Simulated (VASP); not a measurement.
# Fe (P6_3/mmc) in VASP: notebook, part 2 of 2

VASP 6.6.1.

### Step 3. Electric field gradients, PBEsol (zz strain of -2 %)

Contents of INCAR:

```
SYSTEM = Fe
PREC = Accurate ; ENCUT = 520
EDIFF = 1E-8 ; ISMEAR = -1
SIGMA = 0.08 ; LREAL = .False.
LASPH = .True. ; NELM = 100
ALGO = Normal ; ISIF = 2
LWAVE = .False. ; LCHARG = .False.
GGA = PS ; LEFG = .True.
NBANDS = 15
```

Contents of KPOINTS:

```
regular mesh
0
Gamma
  17 17 10
  0 0 0
```

Contents of POSCAR:

```
Fe
1.0
    2.4341575853      0.0000000000      0.0000000000
   -1.2170787927      2.1080423057      0.0000000000
    0.0000000000      0.0000000000      3.7650957806
Fe
2
Direct
    0.3333333333      0.6666666667      0.2500000000
    0.6666666667      0.3333333333      0.7500000000
```

Potentials or basis: VASP PAW PBE potentials, release 64 (Fe).

Run with:

```console
$ cat potpaw_PBE.64/Fe/POTCAR > POTCAR
$ mpirun -np 1 vasp_std > vasp.out
```

OUTCAR:

```text
SYSTEM = Fe
   PREC = Accurate
   ENCUT = 520
   EDIFF = 1E-8
   ISMEAR = -1
   LREAL = .False.
   LASPH = .True.
   NELM = 100
   ISIF = 2
   GGA = PS

 ion  position               nearest neighbor table
   1  0.333  0.667  0.250-   2 2.35   2 2.35   2 2.35   2 2.35   2 2.35   2 2.35
   2  0.667  0.333  0.750-   1 2.35   1 2.35   1 2.35   1 2.35   1 2.35   1 2.35

  LATTYP: Found a hexagonal cell.
 ALAT       =     2.4341575853
 C/A-ratio  =     1.5467756908

  Lattice vectors:

 A1 = (   2.4341575853,   0.0000000000,   0.0000000000)
 A2 = (  -1.2170787927,   2.1080423057,   0.0000000000)
 A3 = (   0.0000000000,   0.0000000000,   3.7650957806)

Analysis of symmetry for initial positions (statically):
=====================================================================
 Subroutine PRICEL returns:
 Original cell was already a primitive cell.

 Routine SETGRP: Setting up the symmetry group for a
 hexagonal supercell.

 Subroutine GETGRP returns: Found 24 space group operations
 (whereof 12 operations were pure point group operations)
 out of a pool of 24 trial point group operations.

The static configuration has the point symmetry D_3d.
 The point group associated with its full space group is D_6h.

Analysis of symmetry for dynamics (positions and initial velocities):
=====================================================================
 Subroutine PRICEL returns:
 Original cell was already a primitive cell.

 Routine SETGRP: Setting up the symmetry group for a
 hexagonal supercell.

 Subroutine GETGRP returns: Found 24 space group operations
 (whereof 12 operations were pure point group operations)
 out of a pool of 24 trial point group operations.

[... 169 lines left out ...]
     12       8.1978      0.00007
     13      17.0014      0.00000
     14      29.3950      0.00000
[... 401 lines left out ...]
      2       3.3642      2.00000
      3       3.8021      2.00000
      4       3.9360      2.00000
      5       5.2734      2.00000
      6       5.8146      2.00000
      7       6.1501      2.00000
      8       6.9590      1.98877
      9       7.4385      0.61268
     10       8.0187      0.00063
     11       8.4309      0.00000
     12      15.2311      0.00000
     13      17.3207      0.00000
     14      21.0502      0.00000
     15      21.9020      0.00000

 [... further k-points ...]
[... 5 lines left out ...]
  --------------------------------------------------------------------------------------
  -------------------------------------------------------------------------------------
  Total        0.1986348      0.1986348      1.5511677     -0.0000000      0.0000000      0.0000000
  in kB       16.4725929     16.4725929    128.6368226     -0.0000000      0.0000000      0.0000000
  external PRESSURE =      53.8606695 kB  Pullay stress =       0.0000000 kB

 VOLUME and BASIS-vectors are now :
 -----------------------------------------------------------------------------
  energy-cutoff  :      520.00
  volume of cell :       19.32
      direct lattice vectors                 reciprocal lattice vectors
     2.434157585  0.000000000  0.000000000     0.410819746  0.237186891  0.000000000
    -1.217078793  2.108042306  0.000000000     0.000000000  0.474373781  0.000000000
     0.000000000  0.000000000  3.765095781     0.000000000  0.000000000  0.265597493

 POSITION                                       TOTAL-FORCE (eV/Angst)
 -----------------------------------------------------------------------------------
     -0.00000      1.40536      0.94127         0.000000      0.000000      0.000000
      1.21708      0.70268      2.82382        -0.000000     -0.000000      0.000000
 -----------------------------------------------------------------------------------
    total drift:                                0.000000     -0.000000     -0.000000

  FREE ENERGIE OF THE ION-ELECTRON SYSTEM (eV)
  ---------------------------------------------------
  free  energy   TOTEN  =       -17.8813085162 eV

  energy  without entropy=      -17.8301171180  energy(sigma->0) =      -17.85571282

 Electric field gradients (V/A^2)
---------------------------------------------------------------------
 ion       V_xx      V_yy      V_zz      V_xy      V_xz      V_yz
---------------------------------------------------------------------
   1       6.812     6.812   -13.624     0.000     0.000    -0.000
   2       6.812     6.812   -13.624     0.000    -0.000     0.000
---------------------------------------------------------------------

 Electric field gradients after diagonalization (V/A^2)
 (convention: |V_zz| > |V_xx| > |V_yy|)
----------------------------------------------------------------------
 ion       V_xx      V_yy      V_zz     asymmetry (V_yy - V_xx)/ V_zz
----------------------------------------------------------------------
   1       6.812     6.812   -13.624       0.000
   2       6.812     6.812   -13.624       0.000
----------------------------------------------------------------------

           NMR quadrupolar parameters

 Cq : quadrupolar parameter    Cq=e*Q*V_zz/h
 eta: asymmetry parameters     (V_yy - V_xx)/ V_zz
 Q  : nuclear electric quadrupole moment in mb (millibarn)
----------------------------------------------------------------------
 ion       Cq(MHz)       eta       Q (mb)
----------------------------------------------------------------------
   1      -0.033       0.000       1.000
   2      -0.033       0.000       1.000
----------------------------------------------------------------------
```

It took 40 s on 1 thread of Intel Xeon 6975P-C, shared host; peak memory 0.16 GiB.

Results:

| Property | Result |
| --- | --- |
| Free energy | -17.8813 eV |
| Pressure | 5.4 GPa |
| Band gap on the k mesh | zero (band 8 reaches 8.21 eV, above the bottom of band 9 at 6.29 eV) |

Electric field gradients, principal values (V/Å²):
```tsv
atom	least	middle	greatest (by size)
1 Fe	6.812	6.812	-13.624
2 Fe	6.812	6.812	-13.624
```

Caveat: the cell differs from its parent crystal (zz strain of -2 %); without QUAD_EFG the Cq values of the log hold for a quadrupole moment of 1 mb, not for the nuclei; the PAW data sets were made with another functional, which shifts forces and pressure a little; the run has no spin polarisation.

### Step 4. Electric field gradients, PBEsol (volume scaled by 0.99)

Contents of INCAR:

```
  PREC = Accurate
  ENCUT = 520
  EDIFF = 1E-8
  ISMEAR = -1
  SIGMA = 0.08
  LREAL = F
  LASPH = T
  NELM = 60
  ALGO = Normal
  ISIF = 2
  LWAVE = F
  LCHARG = F
  GGA = PS
  LEFG = T
  NBANDS = 15
```

Contents of KPOINTS:

```
regular mesh
0
Gamma
  17 17 10
```

Contents of POSCAR:

```
Fe
1.0
    2.4260165292      0.0000000000      0.0000000000
   -1.2130082646      2.1009919443      0.0000000000
    0.0000000000      0.0000000000      3.8290850949
Fe
2
Direct
    0.3333333333      0.6666666667      0.2500000000
    0.6666666667      0.3333333333      0.7500000000
```

Potentials or basis: VASP PAW PBE potentials, release 64 (Fe).

Run with:

```console
$ cat potpaw_PBE.64/Fe/POTCAR > POTCAR
$ mpirun -np 1 vasp_std > vasp.out
```

OUTCAR:

```text
PREC = Accurate
   ENCUT = 520
   EDIFF = 1E-8
   ISMEAR = -1
   LREAL = F
   LASPH = T
   NELM = 60
   ISIF = 2
   GGA = PS

 ion  position               nearest neighbor table
   1  0.333  0.667  0.250-   2 2.37   2 2.37   2 2.37   2 2.37   2 2.37   2 2.37
   2  0.667  0.333  0.750-   1 2.37   1 2.37   1 2.37   1 2.37   1 2.37   1 2.37

  LATTYP: Found a hexagonal cell.
 ALAT       =     2.4260165292
 C/A-ratio  =     1.5783425417

  Lattice vectors:

[... 646 lines left out ...]

  FREE ENERGIE OF THE ION-ELECTRON SYSTEM (eV)
  ---------------------------------------------------
  free  energy   TOTEN  =       -17.8953723290 eV

  energy  without entropy=      -17.8429076757  energy(sigma->0) =      -17.86914000

 Electric field gradients (V/A^2)
---------------------------------------------------------------------
 ion       V_xx      V_yy      V_zz      V_xy      V_xz      V_yz
---------------------------------------------------------------------
   1       4.157     4.158    -8.315     0.000     0.000    -0.000
   2       4.157     4.158    -8.315     0.000    -0.000     0.000
---------------------------------------------------------------------

 Electric field gradients after diagonalization (V/A^2)
 (convention: |V_zz| > |V_xx| > |V_yy|)
----------------------------------------------------------------------
 ion       V_xx      V_yy      V_zz     asymmetry (V_yy - V_xx)/ V_zz
----------------------------------------------------------------------
   1       4.158     4.157    -8.315       0.000
   2       4.158     4.157    -8.315       0.000
----------------------------------------------------------------------

           NMR quadrupolar parameters

 Cq : quadrupolar parameter    Cq=e*Q*V_zz/h
 eta: asymmetry parameters     (V_yy - V_xx)/ V_zz
 Q  : nuclear electric quadrupole moment in mb (millibarn)
----------------------------------------------------------------------
 ion       Cq(MHz)       eta       Q (mb)
----------------------------------------------------------------------
   1      -0.020       0.000       1.000
   2      -0.020       0.000       1.000
----------------------------------------------------------------------
```

stdout:

```text
POSCAR found type information on POSCAR Fe
 POSCAR found :  1 types and       2 ions
 scaLAPACK will be used
 -----------------------------------------------------------------------------
|                                                                             |
|                                                                             |
|     You enforced a specific xc type in the INCAR file but a different       |
|     I HOPE YOU KNOW WHAT YOU ARE DOING!                                     |
|                                                                             |
 -----------------------------------------------------------------------------

 LDA part: xc-table for (Slater+PW92), standard interpolation
 POSCAR, INCAR and KPOINTS ok, starting setup
 FFT: planning ... GRIDC
 FFT: planning ... GRID_SOFT
 FFT: planning ... GRID
 WAVECAR not read
 entering main loop
ion   1

ion   2
```

Wall time 42 s (1 thread of Intel Xeon 6975P-C, shared host); peak memory 0.16 GiB.

Results:

```
Free energy            : -17.8954 eV
Pressure               : 1.6 GPa
Band gap on the k mesh : zero (band 8 reaches 8.14 eV, above the bottom of band 9 at 6.19 eV)
```

Levels at points of the mesh, in eV from the Fermi level:
```
           k point  band 5  band 6  band 7  band 8  band 9  band 10  band 11  band 12
(0.00, 0.00, 0.00)   -1.62   -1.27   -1.27   -0.91   -0.91     0.54     0.76     0.76
(0.00, 0.00, 0.50)   -1.90   -1.90   -1.90   -1.90    0.35     0.35     0.35     0.35
```

Electric field gradients, principal values (V/Å²):
```tsv
atom	least	middle	greatest (by size)
1 Fe	4.157	4.158	-8.315
2 Fe	4.157	4.158	-8.315
```

Caveat: without QUAD_EFG the Cq values of the log hold for a quadrupole moment of 1 mb, not for the nuclei; the PAW data sets were made with another functional, which shifts forces and pressure a little; the run has no spin polarisation. Spin polarisation is off, so any magnetic state and its effect on volume and gap are missing.
